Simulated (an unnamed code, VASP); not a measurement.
# One calculation of TiB2, two programs

```
Ti B
1.0
     3.00373    0.00000    0.00000
    -1.50186    2.60130    0.00000
     0.00000    0.00000    3.18166
Ti B
1 2
Direct
  0.00000 0.00000 0.00000
  0.33333 0.66667 0.50000
  0.66667 0.33333 0.50000
```

Alike in both runs: functional PBE; dispersion D3(BJ); k mesh 18 × 18 × 14; occupations gaussian, width 0.1 eV; no spin polarisation.

The unnamed code relaxed the structure, and its values are those at the end. VASP's run is a single point on that final structure, the one shown.

```csv
,VASP,unnamed code
version,VASP 6.6.1,unnamed code
potentials or method,"VASP PAW PBE potentials, release 64 (Ti_sv, B)","scalar-relativistic, plane waves, PAW"
plane-wave cutoff (eV),520,420
valence electrons in the cell,18,18
```

VASP gave:

| Item | Value |
| --- | --- |
| gap on the k mesh at the Fermi level (eV) | none |
| pressure (GPa) | 0.2 |

Q: Which values does the unnamed code return?

A: gap on the k mesh at the Fermi level (eV): none; pressure (GPa): 0.0.

A gap of «none» marks a metal or a gap that the smearing closes.

How long it took:

- unnamed code: 5 s of wall time on 4 threads of an AMD EPYC 9R14 (Zen 4), started by `dft run input.yaml --threads 4 --pin off --max-ram 12288MiB --backend cpu --events-out ev --progress --plain --runs-dir out`.

Each time is that of a single run on a shared host, so it is rough. The unnamed code's time covers its whole relaxation, of 5 steps. The unnamed code was a development build. These times show the scale of the cost.
